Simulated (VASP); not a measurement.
Input of a VASP 6.6.1 run:

Contents of INCAR:

```
SYSTEM = ZrSi2
PREC = Accurate
ENCUT = 600
EDIFF = 1E-6
ISMEAR = 0
SIGMA = 0.2
LREAL = .False.
LASPH = .True.
NELM = 80
ALGO = Normal
ISIF = 3
LWAVE = .False.
LCHARG = .False.
GGA = PE
IBRION = 2
NSW = 36
EDIFFG = -0.08
```

The input KPOINTS:

```
regular mesh
0
Gamma
  4 4 4
  0 0 0
```

Contents of POSCAR:

```
ZrSi2
1.0
    1.9485439600     -7.0066412800      0.0000000000
    1.9485439600      7.0066412800      0.0000000000
    0.0000000000      0.0000000000      3.7721522900
Zr Si
2 4
Direct
    0.5982199900      0.4017800100      0.7500000000
    0.4017800100      0.5982199900      0.2500000000
    0.9343660000      0.0656340000      0.7500000000
    0.0656340000      0.9343660000      0.2500000000
    0.2410240100      0.7589759900      0.7500000000
    0.7589759900      0.2410240100      0.2500000000
```

Potentials or basis: VASP PAW PBE potentials, release 64 (Zr_sv, Si).

The run is started by

```sh
$ cat potpaw_PBE.64/Zr_sv/POTCAR potpaw_PBE.64/Si/POTCAR > POTCAR
$ mpirun -np 1 vasp_std > vasp.out
```

Problem. Estimate the relaxed cell.

Solution. a = 7.509 Å, b = 7.509 Å, c = 3.707 Å, α = 90.00°, β = 90.00°, γ = 151.26°.

Problem. What does it give for the band gap on the k mesh?

Solution. Zero (bands 20 and 21 overlap by 0.80 eV).

Final structure:
```
Zr Si
1.0
     1.86342   -7.27373    0.00000
     1.86342    7.27373    0.00000
     0.00000    0.00000    3.70737
Zr Si
2 4
Direct
  0.60424 0.39576 0.75000
  0.39576 0.60424 0.25000
  0.94570 0.05431 0.75000
  0.05431 0.94570 0.25000
  0.24955 0.75045 0.75000
  0.75045 0.24955 0.25000
```

Caveat: the k points lie up to 0.44 Å⁻¹ apart in the final cell, too coarse for converged energies and pressures of a metal.

Cost: the PBE cell relaxation behind this (6 atoms in its input) took 11 min on one MPI rank of AMD EPYC 7R13 (Zen 3). The host was shared, so the time is rough.
